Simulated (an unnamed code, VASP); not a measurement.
# Mg6ZrV: VASP beside the unnamed code

INCAR

```
  ALGO = Normal
  EDIFF = 1E-7
  ENCUT = 520
  GGA = PE
  ISIF = 2
  ISMEAR = -1
  ISPIN = 2
  KPAR = 4
  LASPH = True
  LCHARG = False
  LMAXMIX = 4
  LORBIT = 11
  LREAL = False
  LWAVE = False
  MAGMOM = 0 2 0 0 0 0 0 0
  NBANDS = 32
  NELM = 150
  PREC = Accurate
  SIGMA = 0.05
```

Contents of KPOINTS:

```
k-points
0
Gamma
  6 5 5
```

File POSCAR:

```
Mg6ZrV
1.0
    4.9521320000      0.0000000000      0.0000000000
    0.0000000000      3.1383420000      5.5161275000
    0.0000000000     -3.1383420000      5.5161275000
Zr V Mg
1 1 6
Direct
   -0.0113870000      0.8110490000      0.8196970000
    0.4921190000      0.6825180000      0.6849820000
    0.5077190000      0.1755830000      0.1652250000
    0.4958790000      0.1608720000      0.6704400000
    0.4905780000      0.6773660000      0.1583330000
   -0.0113930000      0.3380070000      0.3308340000
   -0.0040830000      0.3371840000      0.8186060000
    0.0011200000      0.8210630000      0.3397060000
```

The input input.yaml:

```yaml
crystal:
  lattice:
    - [4.952132, 0.0, 0.0]
    - [0.0, 3.138342, 5.5161275]
    - [0.0, -3.138342, 5.5161275]
  atoms:
    - { symbol: Zr, position: [-0.011387, 0.811049, 0.819697] }
    - { symbol: V, position: [0.492119, 0.682518, 0.684982], spin: 2.0 }
    - { symbol: Mg, position: [0.507719, 0.175583, 0.165225] }
    - { symbol: Mg, position: [0.495879, 0.160872, 0.67044] }
    - { symbol: Mg, position: [0.490578, 0.677366, 0.158333] }
    - { symbol: Mg, position: [-0.011393, 0.338007, 0.330834] }
    - { symbol: Mg, position: [-0.004083, 0.337184, 0.818606] }
    - { symbol: Mg, position: [0.00112, 0.821063, 0.339706] }
hamiltonian:
  xc: pbe
  pseudopotentials: { kind: paw }
magnetization:
  spin_polarized: true
kpoints:
  mp_grid: { grid: [6, 5, 5] }
scf:
  occupations: { method: fermi_dirac, width: 0.05 }
output:
  forces: true
  stress: true
  eigenvalues: true
```

Change from the starting cell: atoms moved at random, drawn with an rms of 0.05 Å.

Alike in both runs: task single point; functional PBE; k mesh 6 × 5 × 5; occupations fermi-dirac, width 0.05 eV; collinear spin.

```csv
,VASP,unnamed code
version,VASP 6.6.1,unnamed code
potentials or method,"VASP PAW PBE potentials, release 64 (Zr_sv, V_sv, Mg)",unnamed-code PAW
plane-wave cutoff (eV),520,420
valence electrons in the cell,37,85
```

```tsv
	VASP	unnamed code	unnamed code less VASP
gap on the k mesh at the Fermi level (eV)	none	none	-
pressure (GPa)	0.3	0.4	+0.07
traceless stress, the component that is largest in VASP (GPa)	0.62	0.63	+0.007
rms of the force components (eV/Å)	0.126	0.124	-0.0026
net moment per atom (μB)	0.35	0.35	-0.001
size of the moment on the site where the two differ most (μB)	2.21	2.23	+0.018
```

Site moments also hang on the region over which each program counts them. Atom by atom the forces differ by 0.004 eV/Å (rms over components). A gap of «none» marks a metal or a gap that the smearing closes. VASP's potentials hold 37 valence electrons a cell and the unnamed code's 85, so a difference there can come from the potentials and not from the codes.

Time and hardware:

- unnamed code: 49 s of wall time on 4 threads of an Arm Neoverse V1, started by `dft run input.yaml --threads 4 --pin off --max-ram 10240MiB --backend cpu --events-out ev --progress --plain --runs-dir out`.

Each time is that of a single run on a shared host, so it is rough. A run may also have computed things that aren't shown. The unnamed code was a development build. These times show the scale of the cost.
